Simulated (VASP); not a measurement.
# PC5 (F-43m) in VASP: further runs

The runs below take PC5 through relaxation of cell and atoms, single point, with PBE.

All numbers are computed with VASP 6.6.1; they aren't measurements. Logs are shortened: lines on timing, memory, paths and dates and some standing lists are left out, and cuts for length are marked.

## (1) The cell of the first run

Symmetry: F-43m, No. 216, cubic system. Conventional cell: a = 6.839 Å, b = 6.839 Å, c = 6.839 Å, α = 90.00°, β = 90.00°, γ = 90.00°. P (site symmetry -43m) has 16 C at 2.84 to 2.96 Å within 3.7 Å. C (site symmetry 3m) has 9 C at 2.41 to 2.83 Å and 3 P at 2.84 Å within 3.2 Å. Within 3.7 Å of C (site symmetry -43m) lie 12 C at 2.83 Å and 4 P at 2.96 Å.

The cell was generated, and may not be a known phase.

## (2) Relaxation of cell and atoms, PBE

The input, INCAR:

```
SYSTEM = PC5
PREC = Accurate
ENCUT = 600
EDIFF = 1E-7
ISMEAR = 0
SIGMA = 0.2
LREAL = .FALSE.
LASPH = .TRUE.
NELM = 120
ALGO = Normal
ISIF = 3
LWAVE = .FALSE.
LCHARG = .FALSE.
GGA = PE
IBRION = 2
NSW = 36
EDIFFG = -0.08
GGA_COMPAT = .FALSE.
NELMIN = 4
```

The input, KPOINTS:

```
regular mesh
0
G
  4 4 4
  0 0 0
```

The input, POSCAR:

```
PC5
1.0
    0.0000000000      3.4193511400      3.4193511400
    3.4193511400      0.0000000000      3.4193511400
    3.4193511400      3.4193511400      0.0000000000
P C
1 5
Direct
    0.0000000000      0.0000000000      0.0000000000
    0.3752183100      0.8743450600      0.3752183100
    0.3752183100      0.3752183100      0.3752183100
    0.7500000000      0.7500000000      0.7500000000
    0.8743450600      0.3752183100      0.3752183100
    0.3752183100      0.3752183100      0.8743450600
```

Potentials or basis: VASP PAW PBE potentials, release 64 (P, C).

On the command line:

```bash
cat potpaw_PBE.64/P/POTCAR potpaw_PBE.64/C/POTCAR > POTCAR
mpirun -np 1 vasp_std > vasp.out
```

OUTCAR:

```text
SYSTEM = PC5
   PREC = Accurate
   ENCUT = 600
   EDIFF = 1E-7
   ISMEAR = 0
   LREAL = .FALSE.
   LASPH = .TRUE.
   NELM = 120
   ISIF = 3
   GGA = PE
   IBRION = 2
   NSW = 36
   EDIFFG = -0.08
   NELMIN = 4

 ion  position               nearest neighbor table
   1  0.000  0.000  0.000-
   2  0.375  0.874  0.375-
   3  0.375  0.375  0.375-
   4  0.750  0.750  0.750-
   5  0.874  0.375  0.375-
   6  0.375  0.375  0.874-

  LATTYP: Found a face centered cubic cell.
 ALAT       =     6.8387022800

  Lattice vectors:

 A1 = (   0.0000000000,   3.4193511400,   3.4193511400)
 A2 = (   3.4193511400,   0.0000000000,   3.4193511400)
 A3 = (   3.4193511400,   3.4193511400,   0.0000000000)

Analysis of symmetry for initial positions (statically):
=====================================================================
 Subroutine PRICEL returns:
 Original cell was already a primitive cell.

 Routine SETGRP: Setting up the symmetry group for a
 face centered cubic supercell.

 Subroutine GETGRP returns: Found 24 space group operations
 (whereof 24 operations were pure point group operations)
 out of a pool of 48 trial point group operations.

The static configuration has the point symmetry T_d .

Analysis of symmetry for dynamics (positions and initial velocities):
=====================================================================
 Subroutine PRICEL returns:
 Original cell was already a primitive cell.

 Routine SETGRP: Setting up the symmetry group for a
 face centered cubic supercell.

 Subroutine GETGRP returns: Found 24 space group operations
 (whereof 24 operations were pure point group operations)
 out of a pool of 48 trial point group operations.

The dynamic configuration has the point symmetry T_d .

 Subroutine INISYM returns: Found 24 space group operations
 (whereof 24 operations are pure point group operations),
 and found     1 'primitive' translations

----------------------------------------------------------------------------------------

                                     Primitive cell

  volume of cell :      79.9578

  direct lattice vectors                    reciprocal lattice vectors
     0.000000000  3.419351140  3.419351140    -0.146226573  0.146226573  0.146226573
     3.419351140  0.000000000  3.419351140     0.146226573 -0.146226573  0.146226573
     3.419351140  3.419351140  0.000000000     0.146226573  0.146226573 -0.146226573

  length of vectors
     4.835692757  4.835692757  4.835692757     0.253271854  0.253271854  0.253271854

  position of ions in fractional coordinates (direct lattice)
     0.000000000  0.000000000  0.000000000
     0.375218310  0.874345060  0.375218310
     0.375218310  0.375218310  0.375218310
     0.750000000  0.750000000  0.750000000
     0.874345060  0.375218310  0.375218310
     0.375218310  0.375218310  0.874345060

  ion indices of the primitive-cell ions
   primitive index   ion index
                 1           1
                 2           2
                 3           3
                 4           4
                 5           5
                 6           6

----------------------------------------------------------------------------------------

 KPOINTS: regular mesh

Automatic generation of k-mesh.
 Grid dimensions read from file:
 generate k-points for:    4    4    4

 Generating k-lattice:

  Cartesian coordinates                     Fractional coordinates (reciprocal lattice)
    -0.036556643  0.036556643  0.036556643     0.250000000  0.000000000  0.000000000
     0.036556643 -0.036556643  0.036556643     0.000000000  0.250000000  0.000000000
     0.036556643  0.036556643 -0.036556643     0.000000000  0.000000000  0.250000000

  Length of vectors
     0.063317964  0.063317964  0.063317964

  Shift w.r.t. Gamma in fractional coordinates (k-lattice)
     0.000000000  0.000000000  0.000000000

 Subroutine IBZKPT returns following result:
 ===========================================

 Found      8 irreducible k-points:

 Following reciprocal coordinates:
            Coordinates               Weight
  0.000000  0.000000  0.000000      1.000000
  0.250000  0.000000  0.000000      8.000000
  0.500000  0.000000  0.000000      4.000000
  0.250000  0.250000  0.000000      6.000000
  0.500000  0.250000  0.000000     24.000000
 -0.250000  0.250000  0.000000     12.000000
  0.500000  0.500000  0.000000      3.000000
 -0.250000  0.500000  0.250000      6.000000
   k-points           NKPTS =      8   k-points in BZ     NKDIM =      8   number of bands    NBANDS=     16
   number of dos      NEDOS =    301   number of ions     NIONS =      6
   total plane-waves  NPLWV =  64000
   dimension x,y,z NGX =    40 NGY =   40 NGZ =   40
   dimension x,y,z NGXF=    80 NGYF=   80 NGZF=   80
   ions per type =               1   5
   NGX,Y,Z   is equivalent  to a cutoff of  13.75, 13.75, 13.75 a.u.
   NGXF,Y,Z  is equivalent  to a cutoff of  27.50, 27.50, 27.50 a.u.
 SYSTEM =  PC5
   PREC   = accura    normal or accurate (medium, high low for compatibility)
   ISTART =      0    job   : 0-new  1-cont  2-samecut
   ICHARG =      2    charge: 1-file 2-atom 10-const
   ISPIN  =      1    spin polarized calculation?
   LNONCOLLINEAR =      F non collinear calculations
   LSORBIT =      F    spin-orbit coupling
   LASPH  =      T    aspherical Exc in radial PAW
   ENCUT  =  600.0 eV  44.10 Ry    6.64 a.u.   9.66  9.66  9.66*2*pi/ulx,y,z
   NELM   =    120;   NELMIN=  4; NELMDL= -5     # of ELM steps
   EDIFF  = 0.1E-06   stopping-criterion for ELM
   LREAL  =      F    real-space projection
   EDIFFG = -.8E-01   stopping-criterion for IOM
   NSW    =     36    number of steps for IOM
   IBRION =      2    ionic relax: 0-MD 1-quasi-New 2-CG
   NFREE  =      1    steps in history (QN), initial steepest desc. (CG)
   ISIF   =      3    stress and relaxation
   ISYM   =      2    0-nonsym 1-usesym 2-fastsym
   POTIM  = 0.5000    time-step for ionic-motion
   TEBEG  =    0.0;   TEEND  =   0.0 temperature during run
   PSTRESS=    0.0 pullay stress
   NELECT =      25.0000    total number of electrons
   NUPDOWN=      -1.0000    fix difference up-down
   EMIN   =  10.00;   EMAX   =-10.00  energy-range for DOS
   EFERMI =   0.00;   METHOD = LEGACY
   ISMEAR =     0;   SIGMA  =   0.20  broadening in eV -4-tet -1-fermi 0-gaus
   EFERMI_NEDOS =   21; number of points for ismear=-14 and -15
   IALGO  =     38    algorithm
   IMIX   =      4    mixing-type and parameters
     AMIX     =   0.40;   BMIX     =  1.00
     AMIX_MAG =   1.60;   BMIX_MAG =  1.00
  volume/ion in A,a.u.               =      13.33        89.93
  Fermi-wavevector in a.u.,A,eV,Ry     =   1.111137  2.099745 16.798114  1.234627
  Thomas-Fermi vector in A             =   2.247697
   LORBIT       =      0    0 simple, 1 ext, 2 COOP (PROOUT), +10 PAW based schemes
   GGA     = PE    functional components
   LHFCALC =     F    Hartree Fock is set to
   AEXX    =    0.0000 exact exchange contribution
   IVDW    =     0    specifies the selected vdW correction
   LEPSILON=     F    determine dielectric tensor
   LRPA    =     F    only Hartree local field effects (RPA)
 conjugate gradient relaxation of ions
 non-spin polarized calculation
 Gauss-broadening in eV      SIGMA  =   0.20
  energy-cutoff  :      600.00
  volume of cell :       79.96
 maximum number of plane-waves:      2698
 NGX is ok and might be reduce to    40

--------------------------------------- Ionic step        1  -------------------------------------------

 number of electron      24.9999999 magnetization

 Free energy of the ion-electron system (eV)
  ---------------------------------------------------
  ext. energy  EPLUGINS =         0.00000000
  ---------------------------------------------------
  free energy    TOTEN  =       -24.25258311 eV

  energy without entropy =      -24.14705958  energy(sigma->0) =      -24.19982134

 E-fermi :   3.0294     XC(G=0): -10.3127

 val. band max:        2.8833899099   @ k =  -0.2500   0.5000   0.2500
 cond. band min:       3.0814255890   @ k =   0.5000   0.2500   0.0000
 fundamental gap:      0.1980356791
 Fermi energy:         3.0293976673

 k-point     1 :       0.0000    0.0000    0.0000
  band No.  band energies     occupation
      1     -10.4997      2.00000
      2      -5.1429      2.00000
      3      -4.4672      2.00000
      4      -4.0403      2.00000
      5      -4.0403      2.00000
      6      -4.0403      2.00000
[... 8 lines left out ...]
     15       1.7957      2.00000
     16       5.7737      0.00000
[... 244 lines left out ...]
  FREE ENERGIE OF THE ION-ELECTRON SYSTEM (eV)
  ---------------------------------------------------
  free  energy   TOTEN  =       -27.9267083337 eV

  energy  without entropy=      -27.8375223785  energy(sigma->0) =      -27.88211536

[... ionic steps 4 to 20 ...]

--------------------------------------- Ionic step       21  -------------------------------------------

 number of electron      25.0000000 magnetization

------------------------ aborting loop because EDIFF is reached ----------------------------------------

  FORCE on cell =-STRESS in cart. coord.  units (eV):
  Direction    XX          YY          ZZ          XY          YZ          ZX
  --------------------------------------------------------------------------------------
  -------------------------------------------------------------------------------------
  Total        0.7556169      0.7556169      0.7556169      0.0000000     -0.0000000     -0.0000000
  in kB       21.6253005     21.6253005     21.6253005      0.0000000     -0.0000000     -0.0000000
  external PRESSURE =      21.6253005 kB  Pullay stress =       0.0000000 kB
[... 65 lines left out ...]
  energy  without entropy=      -31.0225671944  energy(sigma->0) =      -31.04437043

--------------------------------------- Ionic step       23  -------------------------------------------

 number of electron      25.0000000 magnetization

 Free energy of the ion-electron system (eV)
  ---------------------------------------------------
  ext. energy  EPLUGINS =         0.00000000
  ---------------------------------------------------
  free energy    TOTEN  =       -31.06850285 eV

  energy without entropy =      -31.02575910  energy(sigma->0) =      -31.04713098

 E-fermi :   6.1517     XC(G=0): -11.6174

 val. band max:        6.1243809491   @ k =   0.2500   0.2500   0.0000
 cond. band min:       6.4250628743   @ k =   0.5000   0.0000   0.0000
 fundamental gap:      0.3006819252
 Fermi energy:         6.1516745477

 k-point     1 :       0.0000    0.0000    0.0000
  band No.  band energies     occupation
      1     -14.2356      2.00000
      2      -6.1672      2.00000
      3      -2.6383      2.00000
      4      -2.6383      2.00000
      5      -2.6383      2.00000
      6      -0.6822      2.00000
[... 8 lines left out ...]
     15       4.7829      2.00000
     16       9.3215      0.00000
[... 164 lines left out ...]
  FREE ENERGIE OF THE ION-ELECTRON SYSTEM (eV)
  ---------------------------------------------------
  free  energy   TOTEN  =       -31.0685028486 eV

  energy  without entropy=      -31.0257591049  energy(sigma->0) =      -31.04713098

 reached required accuracy - stopping structural energy minimisation
```

It took 5.9 min on 1 thread of Intel Xeon 8481C, shared host; peak memory 0.25 GiB.

Results:

- Free energy: -31.0685 eV
- Relaxed volume: 9.35 Å³/atom
- Relaxed cell: a = 4.297 Å, b = 4.297 Å, c = 4.297 Å, α = 60.00°, β = 60.00°, γ = 60.00°
- Space group after relaxing (to 0.1 Å): F-43m (No. 216)
- Pressure after relaxing: -0.2 GPa
- Largest force after relaxing: 0.003 eV/Å
- Band gap on the k mesh: zero (an odd number of electrons rules out a gap without spin polarisation)

Forces on the atoms (eV/Å):
```
P    0.000  0.000  0.000
C    0.002 -0.002  0.002
C   -0.002 -0.002 -0.002
C    0.000  0.000  0.000
C   -0.002  0.002  0.002
C    0.002  0.002 -0.002
```

Final structure:
```
P C
1.0
     0.00000    3.03826    3.03826
     3.03826    0.00000    3.03826
     3.03826    3.03826    0.00000
P C
1 5
Direct
  0.00000 0.00000 0.00000
  0.40855 0.77435 0.40855
  0.40855 0.40855 0.40855
  0.75000 0.75000 0.75000
  0.77435 0.40855 0.40855
  0.40855 0.40855 0.77435
```

Caveat: the k points lie up to 0.45 Å⁻¹ apart in the final cell, too coarse for converged energies and pressures of a metal; the volume moved by over 15 % at a fixed basis, so the end points are rough; an odd number of electrons without spin polarisation forces a metal; a magnetic or distorted state may lie lower.

## (3) Single point, PBE

This run uses another cell than the first one, of 9.40 Å³/atom.

The input, INCAR:

```
SYSTEM = PC5
  PREC = Accurate
  ENCUT = 600
  EDIFF = 1E-6
  ISMEAR = 0
  SIGMA = 0.2
  LREAL = .False.
  LASPH = .True.
  NELM = 120
  ALGO = Normal
  ISIF = 2
  LWAVE = .False.
  LCHARG = .False.
  GGA = PE
  NBANDS = 22
  GGA_COMPAT = .False.
```

The input, KPOINTS:

```
regular mesh
0
Gamma
  4 4 4
  0 0 0
```

The input, POSCAR:

```
PC5
1.0
    0.0000000000      3.0436425862      3.0436425862
    3.0436425862      0.0000000000      3.0436425862
    3.0436425862      3.0436425862      0.0000000000
P C
1 5
Direct
    0.0000000000      0.0000000000      0.0000000000
    0.2266067126      0.5911310958      0.5911310958
    0.5911310958      0.5911310958      0.5911310958
    0.5911310958      0.2266067126      0.5911310958
    0.5911310958      0.5911310958      0.2266067126
    0.2500000000      0.2500000000      0.2500000000
```

Potentials or basis: VASP PAW PBE potentials, release 64 (P, C).

On the command line:

```bash
cat potpaw_PBE.64/P/POTCAR potpaw_PBE.64/C/POTCAR > POTCAR
mpirun -np 1 vasp_std > vasp.out
```

It took 13 s on 1 thread of Intel Xeon 8481C, shared host; peak memory 0.19 GiB.

Results (log left out):

```
Free energy            : -31.0392 eV
Pressure               : -0.4 GPa
Largest force          : 0.115 eV/Å
Band gap on the k mesh : zero (an odd number of electrons rules out a gap without spin polarisation)
```

Forces in eV/Å, atoms in the order of the input:
```
P    0.000  0.000  0.000
C    0.067 -0.067 -0.067
C    0.067  0.067  0.067
C   -0.067  0.067 -0.067
C   -0.067 -0.067  0.067
C    0.000  0.000  0.000
```

Levels at points of the mesh, in eV from the Fermi level:
| k point | band 9 | band 10 | band 11 | band 12 | band 13 | band 14 | band 15 | band 16 | band 17 | band 18 |
| --- | --- | --- | --- | --- | --- | --- | --- | --- | --- | --- |
| (0.00, 0.00, 0.00) | -3.77 | -3.17 | -2.41 | -2.41 | -1.36 | -1.36 | -1.36 | 3.13 | 3.13 | 3.13 |
| (0.50, 0.00, 0.00) | -4.55 | -1.56 | -0.73 | -0.73 | 0.28 | 0.28 | 1.23 | 3.24 | 3.26 | 3.26 |
| (0.50, 0.50, 0.00) | -1.35 | -1.27 | -1.27 | -0.21 | -0.17 | -0.17 | 1.71 | 2.06 | 2.45 | 2.45 |

Caveat: the k points lie up to 0.45 Å⁻¹ apart, too coarse for converged energies and pressures of a metal; an odd number of electrons without spin polarisation forces a metal; a magnetic or distorted state may lie lower.

The gap in the log of VASP goes by the Fermi energy; the results here count the filled bands.